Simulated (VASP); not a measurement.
# HgTe (F-43m) in VASP: single point with PBE

Aim: the single point of HgTe with PBE.

All numbers are computed with VASP 6.6.1; they aren't measurements. Logs are shortened: lines on timing, memory, paths and dates and some standing lists are left out, and cuts for length are marked.

### 1 The cell of the first run

Symmetry: F-43m, No. 216, cubic system. Conventional cell: a = 6.447 Å, b = 6.447 Å, c = 6.447 Å, α = 90.00°, β = 90.00°, γ = 90.00°. Hg (site symmetry -43m) has 4 Te at 2.79 Å within 3.7 Å. Within 3.7 Å of Te (site symmetry -43m) lie 4 Hg at 2.79 Å.

### 2 Single point, PBE

INCAR

```
SYSTEM = HgTe
PREC = Accurate
ENCUT = 500
EDIFF = 1E-6
ISMEAR = 0
SIGMA = 0.05
LREAL = .False.
LASPH = .True.
NELM = 120
ALGO = Normal
ISIF = 2
LWAVE = .False.
LCHARG = .False.
GGA = PE
NBANDS = 16
GGA_COMPAT = .False.
```

KPOINTS

```
regular mesh
0
Gamma
  6 6 6
  0 0 0
```

POSCAR

```
HgTe
1.0
    0.0000000000      3.2234988908      3.2234988908
    3.2234988908      0.0000000000      3.2234988908
    3.2234988908      3.2234988908      0.0000000000
Hg Te
1 1
Direct
    0.0000000000      0.0000000000      0.0000000000
    0.2500000000      0.2500000000      0.2500000000
```

Potentials or basis: VASP PAW PBE potentials, release 64 (Hg, Te).

Run with:

```bash
$ cat potpaw_PBE.64/Hg/POTCAR potpaw_PBE.64/Te/POTCAR > POTCAR
$ mpirun -np 1 vasp_std > vasp.out
```

OUTCAR:

```text
SYSTEM = HgTe
   PREC = Accurate
   ENCUT = 500
   EDIFF = 1E-6
   ISMEAR = 0
   LREAL = .False.
   LASPH = .True.
   NELM = 120
   ISIF = 2
   GGA = PE

 ion  position               nearest neighbor table
   1  0.000  0.000  0.000-   2 2.79   2 2.79   2 2.79   2 2.79
   2  0.250  0.250  0.250-   1 2.79   1 2.79   1 2.79   1 2.79

  LATTYP: Found a face centered cubic cell.
 ALAT       =     6.4469977816

  Lattice vectors:

 A1 = (   0.0000000000,   3.2234988908,   3.2234988908)
 A2 = (   3.2234988908,   0.0000000000,   3.2234988908)
 A3 = (   3.2234988908,   3.2234988908,   0.0000000000)

Analysis of symmetry for initial positions (statically):
=====================================================================
 Subroutine PRICEL returns:
 Original cell was already a primitive cell.

 Routine SETGRP: Setting up the symmetry group for a
 face centered cubic supercell.

 Subroutine GETGRP returns: Found 24 space group operations
 (whereof 24 operations were pure point group operations)
 out of a pool of 48 trial point group operations.

The static configuration has the point symmetry T_d .

Analysis of symmetry for dynamics (positions and initial velocities):
=====================================================================
 Subroutine PRICEL returns:
 Original cell was already a primitive cell.

 Routine SETGRP: Setting up the symmetry group for a
 face centered cubic supercell.

 Subroutine GETGRP returns: Found 24 space group operations
 (whereof 24 operations were pure point group operations)
 out of a pool of 48 trial point group operations.

The dynamic configuration has the point symmetry T_d .

 Subroutine INISYM returns: Found 24 space group operations
 (whereof 24 operations are pure point group operations),
 and found     1 'primitive' translations

----------------------------------------------------------------------------------------

                                     Primitive cell

  volume of cell :      66.9904

  direct lattice vectors                    reciprocal lattice vectors
     0.000000000  3.223498891  3.223498891    -0.155110958  0.155110958  0.155110958
     3.223498891  0.000000000  3.223498891     0.155110958 -0.155110958  0.155110958
     3.223498891  3.223498891  0.000000000     0.155110958  0.155110958 -0.155110958

  length of vectors
     4.558715850  4.558715850  4.558715850     0.268660059  0.268660059  0.268660059

  position of ions in fractional coordinates (direct lattice)
     0.000000000  0.000000000  0.000000000
     0.250000000  0.250000000  0.250000000

  ion indices of the primitive-cell ions
   primitive index   ion index
                 1           1
                 2           2

----------------------------------------------------------------------------------------

 KPOINTS: regular mesh

Automatic generation of k-mesh.
 Grid dimensions read from file:
 generate k-points for:    6    6    6

 Generating k-lattice:

  Cartesian coordinates                     Fractional coordinates (reciprocal lattice)
    -0.025851826  0.025851826  0.025851826     0.166666667  0.000000000  0.000000000
     0.025851826 -0.025851826  0.025851826     0.000000000  0.166666667  0.000000000
     0.025851826  0.025851826 -0.025851826     0.000000000  0.000000000  0.166666667

  Length of vectors
     0.044776677  0.044776677  0.044776677

  Shift w.r.t. Gamma in fractional coordinates (k-lattice)
     0.000000000  0.000000000  0.000000000

 Subroutine IBZKPT returns following result:
 ===========================================

 Found     16 irreducible k-points:

 Following reciprocal coordinates:
            Coordinates               Weight
  0.000000  0.000000  0.000000      1.000000
  0.166667  0.000000  0.000000      8.000000
  0.333333  0.000000  0.000000      8.000000
  0.500000  0.000000  0.000000      4.000000
  0.166667  0.166667  0.000000      6.000000
  0.333333  0.166667  0.000000     24.000000
[... 8 lines left out ...]
 -0.333333  0.333333  0.166667     24.000000
 -0.333333  0.500000  0.166667     12.000000
   k-points           NKPTS =     16   k-points in BZ     NKDIM =     16   number of bands    NBANDS=     16
   number of dos      NEDOS =    301   number of ions     NIONS =      2
   total plane-waves  NPLWV =  46656
   dimension x,y,z NGX =    36 NGY =   36 NGZ =   36
   dimension x,y,z NGXF=    72 NGYF=   72 NGZF=   72
   ions per type =               1   1
   NGX,Y,Z   is equivalent  to a cutoff of  13.13, 13.13, 13.13 a.u.
   NGXF,Y,Z  is equivalent  to a cutoff of  26.26, 26.26, 26.26 a.u.
 SYSTEM =  HgTe
   PREC   = accura    normal or accurate (medium, high low for compatibility)
   ISTART =      0    job   : 0-new  1-cont  2-samecut
   ICHARG =      2    charge: 1-file 2-atom 10-const
   ISPIN  =      1    spin polarized calculation?
   LNONCOLLINEAR =      F non collinear calculations
   LSORBIT =      F    spin-orbit coupling
   LASPH  =      T    aspherical Exc in radial PAW
   ENCUT  =  500.0 eV  36.75 Ry    6.06 a.u.   8.31  8.31  8.31*2*pi/ulx,y,z
   NELM   =    120;   NELMIN=  2; NELMDL= -5     # of ELM steps
   EDIFF  = 0.1E-05   stopping-criterion for ELM
   LREAL  =      F    real-space projection
   EDIFFG = 0.1E-04   stopping-criterion for IOM
   NSW    =      0    number of steps for IOM
   IBRION =     -1    ionic relax: 0-MD 1-quasi-New 2-CG
   NFREE  =      0    steps in history (QN), initial steepest desc. (CG)
   ISIF   =      2    stress and relaxation
   ISYM   =      2    0-nonsym 1-usesym 2-fastsym
   POTIM  = 0.5000    time-step for ionic-motion
   TEBEG  =    0.0;   TEEND  =   0.0 temperature during run
   PSTRESS=    0.0 pullay stress
   NELECT =      18.0000    total number of electrons
   NUPDOWN=      -1.0000    fix difference up-down
   EMIN   =  10.00;   EMAX   =-10.00  energy-range for DOS
   EFERMI =   0.00;   METHOD = LEGACY
   ISMEAR =     0;   SIGMA  =   0.05  broadening in eV -4-tet -1-fermi 0-gaus
   EFERMI_NEDOS =   21; number of points for ismear=-14 and -15
   IALGO  =     38    algorithm
   IMIX   =      4    mixing-type and parameters
     AMIX     =   0.40;   BMIX     =  1.00
     AMIX_MAG =   1.60;   BMIX_MAG =  1.00
  volume/ion in A,a.u.               =      33.50       226.04
  Fermi-wavevector in a.u.,A,eV,Ry     =   1.056399  1.996305 15.183825  1.115980
  Thomas-Fermi vector in A             =   2.191634
   LORBIT       =      0    0 simple, 1 ext, 2 COOP (PROOUT), +10 PAW based schemes
   GGA     = PE    functional components
   LHFCALC =     F    Hartree Fock is set to
   AEXX    =    0.0000 exact exchange contribution
   IVDW    =     0    specifies the selected vdW correction
   LEPSILON=     F    determine dielectric tensor
   LRPA    =     F    only Hartree local field effects (RPA)
 non-spin polarized calculation
 Gauss-broadening in eV      SIGMA  =   0.05
  energy-cutoff  :      500.00
  volume of cell :       66.99
 maximum number of plane-waves:      1724
 NGX is ok and might be reduce to    36

 number of electron      18.0000001 magnetization

 Free energy of the ion-electron system (eV)
  ---------------------------------------------------
  ext. energy  EPLUGINS =         0.00000000
  ---------------------------------------------------
  free energy    TOTEN  =        -3.55951716 eV

  energy without entropy =       -3.55916007  energy(sigma->0) =       -3.55933862

 E-fermi :   3.2021     XC(G=0):  -8.7772

 val. band max:        3.1869029376   @ k =   0.0000   0.0000   0.0000
 cond. band min:       3.8910689341   @ k =   0.5000   0.0000   0.0000
 fundamental gap:      0.7041659965
 Fermi energy:         3.2021314163

 k-point     1 :       0.0000    0.0000    0.0000
  band No.  band energies     occupation
      1      -8.8568      2.00000
      2      -4.2183      2.00000
      3      -4.2183      2.00000
      4      -4.2183      2.00000
      5      -3.6795      2.00000
      6      -3.6795      2.00000
[... 8 lines left out ...]
     15      12.7482      0.00000
     16      12.7482      0.00000

 k-point     2 :       0.1667    0.0000    0.0000
  band No.  band energies     occupation
      1      -8.7217      2.00000
      2      -4.1816      2.00000
      3      -4.1816      2.00000
      4      -4.1621      2.00000
      5      -3.6825      2.00000
      6      -3.6825      2.00000
[... 8 lines left out ...]
     15      11.7506      0.00000
     16      11.7506      0.00000

 k-point     3 :       0.3333    0.0000    0.0000
  band No.  band energies     occupation
      1      -8.4313      2.00000
      2      -4.1179      2.00000
      3      -4.1179      2.00000
      4      -3.8688      2.00000
      5      -3.6731      2.00000
      6      -3.6731      2.00000
[... 8 lines left out ...]
     15      12.0664      0.00000
     16      12.0664      0.00000

 k-point     4 :       0.5000    0.0000    0.0000
  band No.  band energies     occupation
      1      -8.2752      2.00000
      2      -4.0932      2.00000
      3      -4.0932      2.00000
      4      -3.6581      2.00000
      5      -3.6581      2.00000
      6      -3.3681      2.00000
[... 8 lines left out ...]
     15      13.2428      0.00000
     16      13.2428      0.00000

 k-point     5 :       0.1667    0.1667    0.0000
  band No.  band energies     occupation
      1      -8.6761      2.00000
      2      -4.1956      2.00000
      3      -4.1440      2.00000
      4      -4.1440      2.00000
      5      -3.7036      2.00000
      6      -3.6638      2.00000
[... 8 lines left out ...]
     15      11.6858      0.00000
     16      12.8822      0.00000

 k-point     6 :       0.3333    0.1667    0.0000
  band No.  band energies     occupation
      1      -8.4344      2.00000
      2      -4.1254      2.00000
      3      -4.0697      2.00000
      4      -3.9883      2.00000
      5      -3.6874      2.00000
      6      -3.6510      2.00000
[... 8 lines left out ...]
     15      12.5849      0.00000
     16      12.8935      0.00000

 k-point     7 :       0.5000    0.1667    0.0000
  band No.  band energies     occupation
      1      -8.2271      2.00000
      2      -4.0768      2.00000
      3      -4.0382      2.00000
      4      -3.7343      2.00000
      5      -3.6531      2.00000
      6      -3.4036      2.00000
[... 8 lines left out ...]
     15      12.8595      0.00000
     16      13.3643      0.00000

 k-point     8 :      -0.3333    0.1667    0.0000
  band No.  band energies     occupation
      1      -8.2797      2.00000
      2      -4.0729      2.00000
      3      -4.0674      2.00000
      4      -3.7270      2.00000
      5      -3.6874      2.00000
      6      -3.5641      2.00000
[... 8 lines left out ...]
     15      12.0523      0.00000
     16      13.3267      0.00000

 k-point     9 :      -0.1667    0.1667    0.0000
  band No.  band energies     occupation
      1      -8.5325      2.00000
      2      -4.1390      2.00000
      3      -4.1171      2.00000
      4      -4.0472      2.00000
      5      -3.7013      2.00000
      6      -3.6582      2.00000
[... 8 lines left out ...]
     15      12.1093      0.00000
     16      12.3791      0.00000

 k-point    10 :       0.3333    0.3333    0.0000
  band No.  band energies     occupation
      1      -8.2837      2.00000
      2      -4.0844      2.00000
      3      -3.9720      2.00000
      4      -3.9720      2.00000
      5      -3.6365      2.00000
      6      -3.6319      2.00000
[... 8 lines left out ...]
     15      13.2293      0.00000
     16      14.8473      0.00000

 k-point    11 :       0.5000    0.3333    0.0000
  band No.  band energies     occupation
      1      -8.1251      2.00000
      2      -4.0351      2.00000
      3      -3.9253      2.00000
      4      -3.8614      2.00000
      5      -3.6342      2.00000
      6      -3.3359      2.00000
[... 8 lines left out ...]
     15      13.5999      0.00000
     16      14.5675      0.00000

 k-point    12 :      -0.3333    0.3333    0.0000
  band No.  band energies     occupation
      1      -8.1246      2.00000
      2      -4.0363      2.00000
      3      -3.9695      2.00000
      4      -3.7407      2.00000
      5      -3.6715      2.00000
      6      -3.2320      2.00000
[... 8 lines left out ...]
     15      12.2421      0.00000
     16      14.9986      0.00000

 k-point    13 :       0.5000    0.5000    0.0000
  band No.  band energies     occupation
      1      -8.0710      2.00000
      2      -4.0419      2.00000
      3      -3.8707      2.00000
      4      -3.8707      2.00000
      5      -3.6160      2.00000
      6      -3.2154      2.00000
[... 8 lines left out ...]
     15      13.4710      0.00000
     16      14.6569      0.00000

 k-point    14 :       0.5000    0.3333    0.1667
  band No.  band energies     occupation
      1      -8.2304      2.00000
      2      -4.0466      2.00000
      3      -4.0171      2.00000
      4      -3.8374      2.00000
      5      -3.6554      2.00000
      6      -3.5326      2.00000
[... 8 lines left out ...]
     15      13.4538      0.00000
     16      14.2898      0.00000

 k-point    15 :      -0.3333    0.3333    0.1667
  band No.  band energies     occupation
      1      -8.1246      2.00000
      2      -4.0217      2.00000
      3      -3.9843      2.00000
      4      -3.7304      2.00000
      5      -3.6906      2.00000
      6      -3.2078      2.00000
[... 8 lines left out ...]
     15      13.5549      0.00000
     16      14.2168      0.00000

 k-point    16 :      -0.3333    0.5000    0.1667
  band No.  band energies     occupation
      1      -8.0721      2.00000
      2      -4.0026      2.00000
      3      -3.9278      2.00000
      4      -3.8026      2.00000
      5      -3.6624      2.00000
      6      -3.0868      2.00000
[... 8 lines left out ...]
     15      14.0780      0.00000
     16      14.3667      0.00000

------------------------ aborting loop because EDIFF is reached ----------------------------------------

  FORCE on cell =-STRESS in cart. coord.  units (eV):
  Direction    XX          YY          ZZ          XY          YZ          ZX
  --------------------------------------------------------------------------------------
  -------------------------------------------------------------------------------------
  Total        1.7619829      1.7619829      1.7619829      0.0000000      0.0000000      0.0000000
  in kB       42.1405009     42.1405009     42.1405009      0.0000000      0.0000000      0.0000000
  external PRESSURE =      42.1405009 kB  Pullay stress =       0.0000000 kB

 VOLUME and BASIS-vectors are now :
 -----------------------------------------------------------------------------
  energy-cutoff  :      500.00
  volume of cell :       66.99
      direct lattice vectors                 reciprocal lattice vectors
     0.000000000  3.223498891  3.223498891    -0.155110958  0.155110958  0.155110958
     3.223498891  0.000000000  3.223498891     0.155110958 -0.155110958  0.155110958
     3.223498891  3.223498891  0.000000000     0.155110958  0.155110958 -0.155110958

 POSITION                                       TOTAL-FORCE (eV/Angst)
 -----------------------------------------------------------------------------------
      0.00000      0.00000      0.00000        -0.000000     -0.000000     -0.000000
      1.61175      1.61175      1.61175         0.000000      0.000000      0.000000
 -----------------------------------------------------------------------------------
    total drift:                               -0.000000     -0.000000     -0.000000

  FREE ENERGIE OF THE ION-ELECTRON SYSTEM (eV)
  ---------------------------------------------------
  free  energy   TOTEN  =        -3.5595171603 eV

  energy  without entropy=       -3.5591600716  energy(sigma->0) =       -3.55933862
```

Wall time 21 s (1 thread of Intel Xeon 8481C, shared host); peak memory 0.2 GiB.

What came out:

| Property | Result |
| --- | --- |
| Free energy | -3.5595 eV |
| Pressure | 4.2 GPa |
| Band gap on the k mesh | zero (filled and empty bands touch) |

Caveat: the cell stands under pressure; semilocal functionals underestimate gaps, and a narrow one can read as zero; spin-orbit coupling is left out, which moves the levels of the heavy elements.

The gap in the log of VASP goes by the Fermi energy; the results here count the filled bands.